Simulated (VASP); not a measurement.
K: single point with r2SCAN

The system is K.

```
K
1.0
    -2.66769    2.66769    2.66769
     2.66769   -2.66769    2.66769
     2.66769    2.66769   -2.66769
K
1
Direct
  0.00000 0.00000 0.00000
```

- Program: VASP 6.6.1
- Task: single point
- Functional: r2SCAN
- Potentials or basis: VASP PAW PBE potentials, release 64 (K_sv)
- Cutoff: 550 eV
- k mesh: 7 × 7 × 7
- Occupations: gaussian, width 0.05 eV
- Spin: no spin polarisation

```
Pressure               : 0.0 GPa
Band gap on the k mesh : zero (an odd number of electrons rules out a gap without spin polarisation)
```

Levels at points of the mesh, in eV from the Fermi level:
| k point | band 3 | band 4 | band 5 | band 6 | band 7 | band 8 |
| --- | --- | --- | --- | --- | --- | --- |
| (0.00, 0.00, 0.00) | -16.30 | -16.30 | -2.21 | 4.77 | 4.77 | 4.77 |

Run time: 47 s on 1 thread of Intel Xeon 8481C, on a shared host, peak memory 0.21 GiB.

Caveat: the PAW data sets were made with another functional, which shifts forces and pressure a little.
